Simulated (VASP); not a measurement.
Si3As: single point with PBE

Crystal: Si3As.

```
Si As
1.0
     3.50826    0.00000    0.00000
    -1.75413    3.03824    0.00000
     0.00000    0.00000    6.46415
Si As
3 1
Direct
  0.33333 0.66667 0.50000
  0.00000 0.00000 0.73186
  0.00000 0.00000 0.26814
  0.33333 0.66667 0.00000
```

The cell was generated, and may not be a known phase.

```
Program                : VASP 6.6.1
Task                   : single point
Functional             : PBE
Potentials or basis    : VASP PAW PBE potentials, release 64 (Si, As)
Cutoff                 : 520 eV
k mesh                 : 18 × 18 × 8
Occupations            : gaussian, width 0.1 eV
Spin                   : no spin polarisation
Dipole correction      : no
Further INCAR settings : ALGO = Normal; EDIFF = 1e-06; NBANDS = 16
```

The pressure is 0.1 GPa, the largest force is 0.016 eV/Å and the band gap on the k mesh is zero (an odd number of electrons rules out a gap without spin polarisation).

Forces in eV/Å, atoms in the order of the input:
```
Si   0.000  0.000  0.000
Si   0.000  0.000 -0.016
Si   0.000  0.000  0.016
As   0.000  0.000  0.000
```

Levels at points of the mesh, in eV from the Fermi level:
| k point | band 5 | band 6 | band 7 | band 8 | band 9 | band 10 | band 11 | band 12 | band 13 | band 14 |
| --- | --- | --- | --- | --- | --- | --- | --- | --- | --- | --- |
| (0.00, 0.00, 0.00) | -0.53 | -0.53 | -0.25 | 1.89 | 1.89 | 3.02 | 3.03 | 3.03 | 3.41 | 3.41 |
| (0.50, 0.00, 0.00) | -5.48 | -5.03 | -2.68 | 0.17 | 0.17 | 1.06 | 1.26 | 3.09 | 3.31 | 4.06 |
| (0.00, 0.00, 0.50) | 0.10 | 0.10 | 0.38 | 0.38 | 1.85 | 2.81 | 3.78 | 3.78 | 3.79 | 3.79 |
| (0.50, 0.00, 0.50) | -3.40 | -3.01 | -1.95 | -1.77 | -1.34 | -0.97 | 1.08 | 1.45 | 3.99 | 5.38 |

Wall time 3.3 min on 1 thread of Intel(R) Xeon(R) 6975P-C (Granite Rapids) (shared host), peak memory 0.32 GiB.

Caveat: an odd number of electrons without spin polarisation forces a metal; a magnetic or distorted state may lie lower.
